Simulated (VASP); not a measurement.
Set up this calculation in VASP 6.6.1, as the native input.

| Item | Value |
| --- | --- |
| Task | single point |
| Functional | PBE |
| Potentials or basis | VASP PAW PBE potentials, release 64 (Zn, Ge_d, La) |
| Cutoff | 520 eV |
| k mesh | 2 × 2 × 2 |
| Occupations | methfessel-paxton, width 0.15 eV |
| Spin | no spin polarisation |
| Dipole correction | no |
| Further INCAR settings | LREAL = Auto; ALGO = Normal; EDIFF = 1e-06; NBANDS = 146 |

The structure of LaZn4Ge2 (a cell with a defect) lies in POSCAR:

```
LaZn4Ge2
1.0
    7.7724195400      0.0000008900      0.0000000000
   -3.8862090000      6.7311132200      0.0000000000
    0.0000000000      0.0000000000      8.3676900000
Zn Ge La
12 6 3
Direct
    0.1803117782     -0.0154289725     -0.0002068671
    0.8032558470      0.8201994387     -0.0001998162
    0.0158760334      0.1972846010     -0.0001870289
    0.7083794658      0.0044275543      0.2465323166
    0.2949811649      0.2920633888      0.2464992130
   -0.0039427351      0.7055473364      0.2465761757
    0.2064377211      0.0293135489      0.4998219341
    0.8218697962      0.7938563940      0.4997850064
   -0.0290374796      0.1785798257      0.4998007813
    0.7084124255      0.0044355768      0.7530682901
    0.2950287549      0.2920785423      0.7531088030
   -0.0038964540      0.7055688782      0.7530195311
    0.3725934061      0.0002409213      0.2519710936
    0.6265327938      0.6279103180      0.2519320147
    0.0003489897      0.3739558253      0.2520043166
    0.3726386746      0.0002406241      0.7476427784
    0.6265786171      0.6279250258      0.7476510244
    0.0003754670      0.3739506256      0.7475937804
    0.3331541705      0.6673524210     -0.0001992187
    0.6665257060      0.3340284635     -0.0001912117
    0.3332268806      0.6673987729      0.4998014984
```

These files were run (other wordings do the same):

INCAR

```
ALGO = Normal
EDIFF = 1E-6
ENCUT = 520
GGA = PE
ISIF = 2
ISMEAR = 1
LASPH = T
LCHARG = T
LELF = T
LREAL = Auto
LUSENCCL = F
LVHAR = T
LWAVE = F
NBANDS = 146
NELM = 100
PREC = Accurate
SIGMA = 0.15
```

KPOINTS

```
k-points
0
Gamma
  2 2 2
```

Potentials or basis: VASP PAW PBE potentials, release 64 (Zn, Ge_d, La).

Launch:

```console
$ cat potpaw_PBE.64/Zn/POTCAR potpaw_PBE.64/Ge_d/POTCAR potpaw_PBE.64/La/POTCAR > POTCAR
$ mpirun -np 1 vasp_std > vasp.out
```

It gave:

| Quantity | Value |
| --- | --- |
| Pressure | -1.4 GPa |
| Largest force | 0.020 eV/Å |
| Band gap on the k mesh | zero (an odd number of electrons rules out a gap without spin polarisation) |

Caveat: the k points lie up to 0.47 Å⁻¹ apart, too coarse for converged energies and pressures of a metal; spin-orbit coupling is left out, which moves the levels of the heavy elements.

Wall time 2.5 min on 1 × NVIDIA H100 80GB with 1 thread of AMD EPYC 7R13 Processor (Zen 3), on a shared host, peak memory 1.6 GiB.
